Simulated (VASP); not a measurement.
# Mg7Se (Immm) in VASP: a series of runs

Runs on Mg7Se. Level: PBE. Tasks: single point.

Everything below comes from runs of VASP 6.6.1. Logs are shortened: lines on timing, memory, paths and dates and some standing lists are left out, and cuts for length are marked.

## Step 1: The cell of the first run

It takes space group Immm (No. 71, orthorhombic). The conventional cell has a = 5.379 Å, b = 7.719 Å, c = 9.611 Å, α = 90.00°, β = 90.00°, γ = 90.00°. Mg (site symmetry m) has 1 Se at 2.86 Å and 10 Mg at 2.95 to 3.93 Å within 4.0 Å. Mg (site symmetry mmm) has 2 Se at 2.69 Å and 4 Mg at 3.53 Å within 3.6 Å. Within 3.8 Å of Mg (site symmetry mm2) lie 7 Mg at 2.87 to 3.08 Å and 1 Se at 3.37 Å. Se (site symmetry mmm) has 8 Mg at 2.69 to 3.37 Å within 3.5 Å.

The cell was generated, and may not be a known phase.

## Step 2: Single point, PBE

Contents of INCAR:

```
SYSTEM = Mg7Se
ALGO = Normal
EDIFF = 1E-6
ENCUT = 600
GGA = PE
GGA_COMPAT = .False.
ISIF = 2
ISMEAR = 0
LASPH = .True.
LCHARG = .False.
LREAL = .False.
LWAVE = .False.
NBANDS = 20
NELM = 120
PREC = Accurate
SIGMA = 0.2
```

Contents of KPOINTS:

```
k-points
0
Gamma
  4 4 4
  0 0 0
```

Contents of POSCAR:

```
Mg7Se
1.0
   -4.8053768873      2.6897312626      3.8593007803
    4.8053768873     -2.6897312626      3.8593007803
    4.8053768873      2.6897312626     -3.8593007803
Mg Se
7 1
Direct
    0.3064378763      0.1391251451      0.8326872688
    0.6935621237      0.8608748549      0.1673127312
    0.6935621237      0.5262493924      0.8326872688
    0.3064378763      0.4737506076      0.1673127312
    0.5000000000      0.0000000000      0.5000000000
    0.0000000000      0.3508036219      0.3508036219
    0.0000000000      0.6491963781      0.6491963781
    0.0000000000      0.0000000000      0.0000000000
```

Potentials or basis: VASP PAW PBE potentials, release 64 (Mg, Se).

The run is started by

```console
$ cat potpaw_PBE.64/Mg/POTCAR potpaw_PBE.64/Se/POTCAR > POTCAR
$ mpirun -np 1 vasp_std > vasp.out
```

OUTCAR:

```text
SYSTEM = Mg7Se
   EDIFF = 1E-6
   ENCUT = 600
   GGA = PE
   ISIF = 2
   ISMEAR = 0
   LASPH = .True.
   LREAL = .False.
   NELM = 120
   PREC = Accurate

 ion  position               nearest neighbor table
   1  0.306  0.139  0.833-   8 2.86   7 2.95   3 2.99   6 3.08   6 3.08   4 3.22   2 3.24   2 3.24
                             5 3.53
   2  0.694  0.861  0.167-   8 2.86   6 2.95   4 2.99   7 3.08   7 3.08   3 3.22   1 3.24   1 3.24
                             5 3.53
   3  0.694  0.526  0.833-   8 2.86   7 2.95   1 2.99   6 3.08   6 3.08   2 3.22   4 3.24   4 3.24
                             5 3.53
   4  0.306  0.474  0.167-   8 2.86   6 2.95   2 2.99   7 3.08   7 3.08   1 3.22   3 3.24   3 3.24
                             5 3.53
   5  0.500  0.000  0.500-   8 2.69   8 2.69   4 3.53   3 3.53   2 3.53   1 3.53
   6  0.000  0.351  0.351-   7 2.87   2 2.95   4 2.95   3 3.08   1 3.08   1 3.08   3 3.08
   7  0.000  0.649  0.649-   6 2.87   1 2.95   3 2.95   4 3.08   2 3.08   2 3.08   4 3.08
   8  0.000  0.000  0.000-   5 2.69   5 2.69   1 2.86   2 2.86   3 2.86   4 2.86

  LATTYP: Found a body centered orthorhombic cell.
 ALAT       =     5.3794625252
 B/A-ratio  =     1.4348276476
 C/A-ratio  =     1.7865639420

  Lattice vectors:

 A1 = (  -4.8053768873,  -2.6897312626,  -3.8593007803)
 A2 = (  -4.8053768873,   2.6897312626,   3.8593007803)
 A3 = (   4.8053768873,   2.6897312626,  -3.8593007803)

Analysis of symmetry for initial positions (statically):
=====================================================================
 Subroutine PRICEL returns:
 Original cell was already a primitive cell.

 Routine SETGRP: Setting up the symmetry group for a
 body centered orthorhombic supercell.

 Subroutine GETGRP returns: Found  8 space group operations
 (whereof  8 operations were pure point group operations)
 out of a pool of  8 trial point group operations.

The static configuration has the point symmetry D_2h.

Analysis of symmetry for dynamics (positions and initial velocities):
=====================================================================
 Subroutine PRICEL returns:
 Original cell was already a primitive cell.

 Routine SETGRP: Setting up the symmetry group for a
 body centered orthorhombic supercell.

 Subroutine GETGRP returns: Found  8 space group operations
 (whereof  8 operations were pure point group operations)
 out of a pool of  8 trial point group operations.

The dynamic configuration has the point symmetry D_2h.

[... 108 lines left out ...]
   NFREE  =      0    steps in history (QN), initial steepest desc. (CG)
   ISIF   =      2    stress and relaxation
   ISYM   =      2    0-nonsym 1-usesym 2-fastsym
   POTIM  = 0.5000    time-step for ionic-motion
   TEBEG  =    0.0;   TEEND  =   0.0 temperature during run
   PSTRESS=    0.0 pullay stress
   NELECT =      20.0000    total number of electrons
   NUPDOWN=      -1.0000    fix difference up-down
   EMIN   =  10.00;   EMAX   =-10.00  energy-range for DOS
   EFERMI =   0.00;   METHOD = LEGACY
   ISMEAR =     0;   SIGMA  =   0.20  broadening in eV -4-tet -1-fermi 0-gaus
   EFERMI_NEDOS =   21; number of points for ismear=-14 and -15
   IALGO  =     38    algorithm
   IMIX   =      4    mixing-type and parameters
     AMIX     =   0.40;   BMIX     =  1.00
     AMIX_MAG =   1.60;   BMIX_MAG =  1.00
  volume/ion in A,a.u.               =      24.94       168.31
  Fermi-wavevector in a.u.,A,eV,Ry     =   0.760472  1.437084  7.868488  0.578318
  Thomas-Fermi vector in A             =   1.859497
   LORBIT       =      0    0 simple, 1 ext, 2 COOP (PROOUT), +10 PAW based schemes
   GGA     = PE    functional components
   LHFCALC =     F    Hartree Fock is set to
   AEXX    =    0.0000 exact exchange contribution
   IVDW    =     0    specifies the selected vdW correction
   LEPSILON=     F    determine dielectric tensor
   LRPA    =     F    only Hartree local field effects (RPA)
 non-spin polarized calculation
 Gauss-broadening in eV      SIGMA  =   0.20
  energy-cutoff  :      600.00
  volume of cell :      199.53
 maximum number of plane-waves:      6703
 NGX is ok and might be reduce to    54

 number of electron      20.0000000 magnetization

 Free energy of the ion-electron system (eV)
  ---------------------------------------------------
  ext. energy  EPLUGINS =         0.00000000
  ---------------------------------------------------
  free energy    TOTEN  =       -14.17258310 eV

  energy without entropy =      -14.09798196  energy(sigma->0) =      -14.13528253

 E-fermi :   2.5919     XC(G=0):  -8.3269

 val. band max:        2.5669239628   @ k =   0.2500   0.2500   0.2500
 cond. band min:       2.6113444557   @ k =   0.2500   0.2500   0.2500
 fundamental gap:      0.0444204929
 Fermi energy:         2.5919206950

 k-point     1 :       0.0000    0.0000    0.0000
  band No.  band energies     occupation
      1     -11.1527      2.00000
      2      -3.1675      2.00000
      3      -2.1749      2.00000
      4      -1.8723      2.00000
      5      -1.5475      2.00000
      6      -0.0874      2.00000
[... 403 lines left out ...]
     19       5.6564      0.00000
     20       6.2922      0.00000

------------------------ aborting loop because EDIFF is reached ----------------------------------------

  FORCE on cell =-STRESS in cart. coord.  units (eV):
  Direction    XX          YY          ZZ          XY          YZ          ZX
  --------------------------------------------------------------------------------------
  -------------------------------------------------------------------------------------
  Total        0.6734820     -0.2380783     -0.2375317      0.0000000      0.0000000      0.0000000
  in kB        5.4079371     -1.9117250     -1.9073359      0.0000000      0.0000000      0.0000000
  external PRESSURE =       0.5296254 kB  Pullay stress =       0.0000000 kB

 VOLUME and BASIS-vectors are now :
 -----------------------------------------------------------------------------
  energy-cutoff  :      600.00
  volume of cell :      199.53
      direct lattice vectors                 reciprocal lattice vectors
    -4.805376887  2.689731263  3.859300780     0.000000000  0.185892177  0.129557147
     4.805376887 -2.689731263  3.859300780     0.104050111  0.000000000  0.129557147
     4.805376887  2.689731263 -3.859300780     0.104050111  0.185892177  0.000000000

 POSITION                                       TOTAL-FORCE (eV/Angst)
 -----------------------------------------------------------------------------------
      3.19738      2.68973     -1.49403        -0.000284     -0.000000      0.001695
      1.60800     -0.00000      5.35333         0.000284      0.000000     -0.001695
      3.19738      2.68973      1.49403        -0.000284     -0.000000     -0.001695
      1.60800     -0.00000      2.36527         0.000284      0.000000      0.001695
      0.00000      2.68973      0.00000         0.000000      0.000000      0.000000
      3.37149      0.00000      0.00000        -0.005088     -0.000000      0.000000
      6.23927      0.00000      0.00000         0.005088      0.000000     -0.000000
      0.00000      0.00000      0.00000         0.000000      0.000000     -0.000000
 -----------------------------------------------------------------------------------
    total drift:                               -0.000000      0.000000      0.000000

  FREE ENERGIE OF THE ION-ELECTRON SYSTEM (eV)
  ---------------------------------------------------
  free  energy   TOTEN  =       -14.1725830982 eV

  energy  without entropy=      -14.0979819564  energy(sigma->0) =      -14.13528253
```

stdout:

```text
POSCAR found type information on POSCAR MgSe
 POSCAR found :  2 types and       8 ions
 scaLAPACK will be used
 LDA part: xc-table for (Slater+PW92), standard interpolation
 POSCAR, INCAR and KPOINTS ok, starting setup
 FFT: planning ... GRIDC
 FFT: planning ... GRID_SOFT
 FFT: planning ... GRID
 WAVECAR not read
 entering main loop
```

Wall time 96 s (1 thread of Intel Xeon 8481C, shared host); peak memory 0.43 GiB.

Results:

```
Free energy            : -14.1726 eV
Pressure               : 0.1 GPa
Largest force          : 0.005 eV/Å
Band gap on the k mesh : zero (bands 10 and 11 overlap by 0.69 eV)
```

Forces on the atoms (eV/Å):
```
Mg   0.000  0.000  0.002
Mg   0.000  0.000 -0.002
Mg   0.000  0.000 -0.002
Mg   0.000  0.000  0.002
Mg   0.000  0.000  0.000
Mg  -0.005  0.000  0.000
Mg   0.005  0.000  0.000
Se   0.000  0.000  0.000
```

Stress tensor (GPa, compression positive):
```
 0.54  0.00  0.00
 0.00 -0.19  0.00
 0.00  0.00 -0.19
```

Caveat: semilocal functionals underestimate gaps, and a narrow one can read as zero.

## Step 3: Single point, PBE

This run uses another cell than the first one, of 28.87 Å³/atom.

Contents of INCAR:

```
ALGO = Normal
EDIFF = 1E-6
ENCUT = 600
GGA = PE
GGA_COMPAT = False
ISIF = 2
ISMEAR = 0
LASPH = True
LCHARG = False
LREAL = False
LWAVE = False
NBANDS = 20
NELM = 120
PREC = Accurate
SIGMA = 0.2
```

Contents of KPOINTS:

```
k-points
0
Gamma
  4 4 4
```

Contents of POSCAR:

```
Mg7Se
1.0
   -3.0545640929      4.5891694273      4.1197023528
    3.0545640929     -4.5891694273      4.1197023528
    3.0545640929      4.5891694273     -4.1197023528
Mg Se
7 1
Direct
    0.5000000000      0.5000000000      0.5000000000
    0.0000000000      0.0000000000      0.5000000000
    0.0000000000      0.5000000000      0.0000000000
    0.5000000000      0.0000000000      0.0000000000
    0.3417151797      0.3417151797      0.0000000000
    0.6582848203      0.6582848203      0.0000000000
    0.0000000000      0.0000000000      0.0000000000
    0.0000000000      0.5000000000      0.5000000000
```

Potentials or basis: VASP PAW PBE potentials, release 64 (Mg, Se).

The run is started by

```console
$ cat potpaw_PBE.64/Mg/POTCAR potpaw_PBE.64/Se/POTCAR > POTCAR
$ mpirun -np 1 vasp_std > vasp.out
```

Run time: 2.2 min. Hardware: 1 thread of Intel Xeon (Emerald Rapids), shared host; peak memory 0.47 GiB.

The run converged. Its results:

| Property | Result |
| --- | --- |
| Free energy | -12.0736 eV |
| Pressure | -0.1 GPa |
| Band gap on the k mesh | zero (bands 10 and 11 overlap by 0.40 eV) |

Stress tensor (GPa, compression positive):
```
-0.29  0.00  0.00
 0.00  0.04  0.00
 0.00  0.00 -0.07
```

Levels at points of the mesh, in eV from the Fermi level:
| k point | band 6 | band 7 | band 8 | band 9 | band 10 | band 11 | band 12 | band 13 | band 14 | band 15 |
| --- | --- | --- | --- | --- | --- | --- | --- | --- | --- | --- |
| (0.00, 0.00, 0.00) | -2.79 | -1.89 | -1.53 | -1.08 | -0.12 | -0.10 | 0.03 | 0.35 | 0.44 | 1.86 |
| (0.50, 0.00, 0.00) | -2.34 | -2.11 | -1.14 | -0.78 | -0.34 | -0.16 | 0.88 | 1.01 | 1.88 | 2.32 |
| (0.00, 0.50, 0.00) | -2.77 | -1.55 | -1.08 | -0.87 | -0.56 | -0.30 | 1.34 | 1.52 | 1.95 | 2.12 |
| (0.50, 0.50, 0.00) | -3.38 | -2.29 | -0.97 | -0.73 | -0.72 | 0.18 | 0.74 | 0.84 | 1.82 | 2.61 |
| (0.50, 0.50, 0.50) | -2.61 | -1.34 | -1.16 | -0.17 | 0.08 | 0.14 | 1.27 | 1.97 | 2.01 | 2.13 |

Caveat: semilocal functionals underestimate gaps, and a narrow one can read as zero.

The gap in the log of VASP goes by the Fermi energy; the results here count the filled bands.